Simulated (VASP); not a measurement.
# TlHgI3 (P1) in VASP: notebook

The runs below take TlHgI3 through single point, with PBE.

All numbers are computed with VASP 6.6.1; they aren't measurements. Logs are shortened: lines on timing, memory, paths and dates and some standing lists are left out, and cuts for length are marked.

## Step 1: The cell of the first run

The typed cell holds 10 atoms: a = 4.550 Å, b = 7.668 Å, c = 11.666 Å, α = 90.00°, β = 90.00°, γ = 72.74°.

## Step 2: Single point, PBE

File INCAR:

```
SYSTEM = TlHgI3
PREC = Accurate ; ENCUT = 400
EDIFF = 1E-6 ; ISMEAR = 1
SIGMA = 0.15 ; LREAL = .FALSE.
LASPH = .TRUE. ; NELM = 120
ALGO = Normal ; ISIF = 2
LWAVE = .FALSE. ; LCHARG = .FALSE.
GGA = PE ; NBANDS = 57
GGA_COMPAT = .FALSE.
```

File KPOINTS:

```
regular mesh
0
G
  3 2 2
  0 0 0
```

File POSCAR:

```
TlHgI3
1.0
    4.5504230000     -0.0000001600      0.0000000000
    2.2752112500     -7.3224910800      0.0000000000
    0.0000000000      0.0000000000    -11.6658080000
I Tl Hg
6 2 2
Direct
    0.9203224726      0.1560920785      0.7495551101
    0.0776083351      0.8442790739      0.2496018278
    0.6418456727      0.7129890416      0.9430994407
    0.3561502602      0.2873177884      0.4437569177
    0.3561496134      0.2869156029      0.0562095656
    0.6441694972      0.7123010243      0.5570756008
    0.2491692815      0.5017513740      0.7500211730
    0.7507176201      0.4989300554      0.2504202024
    0.0010850306      0.0002275182      0.0000373742
    0.0014051465     -0.0008553101      0.4999567968
```

Potentials or basis: VASP PAW PBE potentials, release 64 (I, Tl_d, Hg).

The run is started by

```console
cat potpaw_PBE.64/I/POTCAR potpaw_PBE.64/Tl_d/POTCAR potpaw_PBE.64/Hg/POTCAR > POTCAR
mpirun -np 1 vasp_std > vasp.out
```

OUTCAR:

```text
SYSTEM = TlHgI3
   PREC = Accurate
   ENCUT = 400
   EDIFF = 1E-6
   ISMEAR = 1
   LREAL = .FALSE.
   LASPH = .TRUE.
   NELM = 120
   ISIF = 2
   GGA = PE

 ion  position               nearest neighbor table
   1  0.920  0.156  0.750-  10 3.13   9 3.14   7 3.40   7 3.41
   2  0.078  0.844  0.250-   9 3.13  10 3.13   8 3.40   8 3.40
   3  0.642  0.713  0.943-   9 3.16   9 3.18   7 3.55   7 3.56
   4  0.356  0.287  0.444-  10 3.17  10 3.18   8 3.56   8 3.56
   5  0.356  0.287  0.056-   9 3.16   9 3.17   8 3.56   8 3.57
   6  0.644  0.712  0.557-  10 3.17  10 3.17   7 3.55   7 3.55
   7  0.249  0.502  0.750-   1 3.40   1 3.41   3 3.55   6 3.55   6 3.55   3 3.56
   8  0.751  0.499  0.250-   2 3.40   2 3.40   4 3.56   4 3.56   5 3.56   5 3.57
   9  0.001  0.000  0.000-   2 3.13   1 3.14   5 3.16   3 3.16   5 3.17   3 3.18
  10  0.001  0.999  0.500-   1 3.13   2 3.13   6 3.17   4 3.17   6 3.17   4 3.18

  LATTYP: Found a base centered orthorhombic cell.
 ALAT       =     4.5504230000
 B/A-ratio  =     3.2183781596
 C/A-ratio  =     2.5636755088

  Lattice vectors:

 A1 = (   2.2752117500,   7.3224909200,   0.0000000000)
 A2 = (   2.2752112500,  -7.3224910800,   0.0000000000)
 A3 = (   0.0000000000,   0.0000000000, -11.6658080000)

Analysis of symmetry for initial positions (statically):
=====================================================================
 Subroutine PRICEL returns:
 Original cell was already a primitive cell.

 Routine SETGRP: Setting up the symmetry group for a
 base centered orthorhombic supercell.

 Subroutine GETGRP returns: Found  1 space group operations
 (whereof  1 operations were pure point group operations)
 out of a pool of  8 trial point group operations.

The static configuration has the point symmetry C_1 .

Analysis of symmetry for dynamics (positions and initial velocities):
=====================================================================
 Subroutine PRICEL returns:
 Original cell was already a primitive cell.

 Routine SETGRP: Setting up the symmetry group for a
 base centered orthorhombic supercell.

 Subroutine GETGRP returns: Found  1 space group operations
 (whereof  1 operations were pure point group operations)
 out of a pool of  8 trial point group operations.

The dynamic configuration has the point symmetry C_1 .

 Subroutine INISYM returns: Found  1 space group operations
 (whereof  1 operations are pure point group operations),
 and found     1 'primitive' translations

----------------------------------------------------------------------------------------

                                     Primitive cell

  volume of cell :     388.7098

  direct lattice vectors                    reciprocal lattice vectors
     4.550423000 -0.000000160  0.000000000     0.219759792  0.068282767  0.000000000
     2.275211250 -7.322491080  0.000000000    -0.000000005 -0.136565549  0.000000000
     0.000000000  0.000000000-11.665808000     0.000000000  0.000000000 -0.085720595

  length of vectors
     4.550423000  7.667819889 11.665808000     0.230123667  0.136565549  0.085720595

  position of ions in fractional coordinates (direct lattice)
     0.920322473  0.156092079  0.749555110
     0.077608335  0.844279074  0.249601828
     0.641845673  0.712989042  0.943099441
     0.356150260  0.287317788  0.443756918
     0.356149613  0.286915603  0.056209566
     0.644169497  0.712301024  0.557075601
     0.249169282  0.501751374  0.750021173
     0.750717620  0.498930055  0.250420202
     0.001085031  0.000227518  0.000037374
     0.001405146  0.999144690  0.499956797

  ion indices of the primitive-cell ions
   primitive index   ion index
                 1           1
                 2           2
                 3           3
                 4           4
                 5           5
                 6           6
[... 32 lines left out ...]
|           WW  WW  A    A  R   R   N   NN  II  N   NN  G    G                |
|           W    W  A    A  R    R  N    N  II  N    N   GGGG   !!!           |
|                                                                             |
|     Your reciprocal lattice and k-lattice belong to different lattice       |
|     classes:                                                                |
|                                                                             |
|        The reciprocal lattice is base centered orthorhombic,                |
|        whereas your k-lattice is simple monoclinic.                         |
|                                                                             |
|     Results are often still useful ...                                      |
|                                                                             |
 -----------------------------------------------------------------------------

 WARNING: IBZKPT: internal override: KBLOWUP is changed to .FALSE.
      ... skipping the blow-up phase ...

 Subroutine IBZKPT returns following result:
 ===========================================

 Found      8 irreducible k-points:

 Following reciprocal coordinates:
            Coordinates               Weight
  0.000000  0.000000  0.000000      1.000000
  0.333333  0.000000  0.000000      2.000000
 -0.000000  0.500000  0.000000      1.000000
  0.333333  0.500000  0.000000      2.000000
  0.000000  0.000000  0.500000      1.000000
  0.333333  0.000000  0.500000      2.000000
 -0.000000  0.500000  0.500000      1.000000
  0.333333  0.500000  0.500000      2.000000
   k-points           NKPTS =      8   k-points in BZ     NKDIM =      8   number of bands    NBANDS=     57
   number of dos      NEDOS =    301   number of ions     NIONS =     10
   total plane-waves  NPLWV = 120000
   dimension x,y,z NGX =    30 NGY =   50 NGZ =   80
   dimension x,y,z NGXF=    60 NGYF=  100 NGZF=  160
   ions per type =               6   2   2
   NGX,Y,Z   is equivalent  to a cutoff of  10.96, 10.84, 11.40 a.u.
   NGXF,Y,Z  is equivalent  to a cutoff of  21.92, 21.68, 22.80 a.u.
 SYSTEM =  TlHgI3
   PREC   = accura    normal or accurate (medium, high low for compatibility)
   ISTART =      0    job   : 0-new  1-cont  2-samecut
   ICHARG =      2    charge: 1-file 2-atom 10-const
   ISPIN  =      1    spin polarized calculation?
   LNONCOLLINEAR =      F non collinear calculations
   LSORBIT =      F    spin-orbit coupling
   LASPH  =      T    aspherical Exc in radial PAW
   ENCUT  =  400.0 eV  29.40 Ry    5.42 a.u.   7.42 12.50 19.02*2*pi/ulx,y,z
   NELM   =    120;   NELMIN=  2; NELMDL= -5     # of ELM steps
   EDIFF  = 0.1E-05   stopping-criterion for ELM
   LREAL  =      F    real-space projection
   EDIFFG = 0.1E-04   stopping-criterion for IOM
   NSW    =      0    number of steps for IOM
   IBRION =     -1    ionic relax: 0-MD 1-quasi-New 2-CG
   NFREE  =      0    steps in history (QN), initial steepest desc. (CG)
   ISIF   =      2    stress and relaxation
   ISYM   =      2    0-nonsym 1-usesym 2-fastsym
   POTIM  = 0.5000    time-step for ionic-motion
   TEBEG  =    0.0;   TEEND  =   0.0 temperature during run
   PSTRESS=    0.0 pullay stress
   NELECT =      92.0000    total number of electrons
   NUPDOWN=      -1.0000    fix difference up-down
   EMIN   =  10.00;   EMAX   =-10.00  energy-range for DOS
   EFERMI =   0.00;   METHOD = LEGACY
   ISMEAR =     1;   SIGMA  =   0.15  broadening in eV -4-tet -1-fermi 0-gaus
   EFERMI_NEDOS =   21; number of points for ismear=-14 and -15
   IALGO  =     38    algorithm
   IMIX   =      4    mixing-type and parameters
     AMIX     =   0.40;   BMIX     =  1.00
     AMIX_MAG =   1.60;   BMIX_MAG =  1.00
  volume/ion in A,a.u.               =      38.87       262.31
  Fermi-wavevector in a.u.,A,eV,Ry     =   1.012657  1.913644 13.952419  1.025474
  Thomas-Fermi vector in A             =   2.145779
   LORBIT       =      0    0 simple, 1 ext, 2 COOP (PROOUT), +10 PAW based schemes
   GGA     = PE    functional components
   LHFCALC =     F    Hartree Fock is set to
   AEXX    =    0.0000 exact exchange contribution
   IVDW    =     0    specifies the selected vdW correction
   LEPSILON=     F    determine dielectric tensor
   LRPA    =     F    only Hartree local field effects (RPA)
 non-spin polarized calculation
 Methfessel and Paxton  Order N= 1 SIGMA  =   0.15
  energy-cutoff  :      400.00
  volume of cell :      388.71
 maximum number of plane-waves:      7090
 NGX is ok and might be reduce to    30

 number of electron      91.9999960 magnetization

 Free energy of the ion-electron system (eV)
  ---------------------------------------------------
  ext. energy  EPLUGINS =         0.00000000
  ---------------------------------------------------
  free energy    TOTEN  =       -17.68011056 eV

  energy without entropy =      -17.69176056  energy(sigma->0) =      -17.68399389

 E-fermi :   2.0899     XC(G=0):  -8.4083

 val. band max:        2.0034774699   @ k =   0.0000   0.0000   0.5000
 cond. band min:       3.0916792111   @ k =   0.3333   0.5000   0.0000
 fundamental gap:      1.0882017412
 Fermi energy:         2.0899360805

 k-point     1 :       0.0000    0.0000    0.0000
  band No.  band energies     occupation
      1      -9.7835      2.00000
      2      -9.5508      2.00000
      3      -9.4193      2.00000
      4      -9.3121      2.00000
      5      -9.2285      2.00000
      6      -9.1826      2.00000
[... 469 lines left out ...]
     56       8.0087      0.00000
     57       8.1483      0.00000

------------------------ aborting loop because EDIFF is reached ----------------------------------------

  FORCE on cell =-STRESS in cart. coord.  units (eV):
  Direction    XX          YY          ZZ          XY          YZ          ZX
  --------------------------------------------------------------------------------------
  -------------------------------------------------------------------------------------
  Total       -0.7608533     -1.4882717     -1.2612288      0.2196022     -0.0109551     -0.0056526
  in kB       -3.1360725     -6.1343334     -5.1985114      0.9051525     -0.0451545     -0.0232989
  external PRESSURE =      -4.8229724 kB  Pullay stress =       0.0000000 kB

 VOLUME and BASIS-vectors are now :
 -----------------------------------------------------------------------------
  energy-cutoff  :      400.00
  volume of cell :      388.71
      direct lattice vectors                 reciprocal lattice vectors
     4.550423000 -0.000000160  0.000000000     0.219759792  0.068282767  0.000000000
     2.275211250 -7.322491080  0.000000000    -0.000000005 -0.136565549  0.000000000
     0.000000000  0.000000000-11.665808000     0.000000000  0.000000000 -0.085720595

 POSITION                                       TOTAL-FORCE (eV/Angst)
 -----------------------------------------------------------------------------------
      4.54300     -1.14298     -8.74417         0.010311      0.225804     -0.005203
      2.27406     -6.18223     -2.91181        -0.006409     -0.222669     -0.014767
      4.54287     -5.22086    -11.00202         0.025751     -0.389415     -0.141113
      2.27434     -2.10388     -5.17678        -0.021780      0.395611     -0.129721
      2.27342     -2.10094     -0.65573        -0.020831      0.383359      0.131920
      4.55188     -5.21582     -6.49874         0.017528     -0.395776      0.149962
      2.27542     -3.67407     -8.74960        -0.018998     -0.045585     -0.002420
      4.55125     -3.65341     -2.92135         0.012783      0.058180      0.003044
      0.00546     -0.00167     -0.00044         0.000226     -0.001426      0.010947
      2.27966     -7.31623     -5.83240         0.001419     -0.008082     -0.002649
 -----------------------------------------------------------------------------------
    total drift:                                0.000515      0.000100     -0.000010

  FREE ENERGIE OF THE ION-ELECTRON SYSTEM (eV)
  ---------------------------------------------------
  free  energy   TOTEN  =       -17.6801105597 eV

  energy  without entropy=      -17.6917605649  energy(sigma->0) =      -17.68399389
```

Wall time 2.6 min (1 thread of Intel Xeon (Emerald Rapids), shared host); peak memory 0.39 GiB.

Results:

| Quantity | Value |
| --- | --- |
| Free energy | -17.6801 eV |
| Pressure | -0.5 GPa |
| Largest force | 0.424 eV/Å |
| Band gap on the k mesh | 1.09 eV (least direct gap 1.23 eV) |

Forces on the atoms (eV/Å):
```
I    0.010  0.226 -0.005
I   -0.006 -0.223 -0.015
I    0.026 -0.389 -0.141
I   -0.022  0.396 -0.130
I   -0.021  0.383  0.132
I    0.018 -0.396  0.150
Tl  -0.019 -0.046 -0.002
Tl   0.013  0.058  0.003
Hg   0.000 -0.001  0.011
Hg   0.001 -0.008 -0.003
```

Caveat: the k points lie up to 0.48 Å⁻¹ apart; spin-orbit coupling is left out, which moves the levels of the heavy elements.

(Continued in part 2 of 2.)
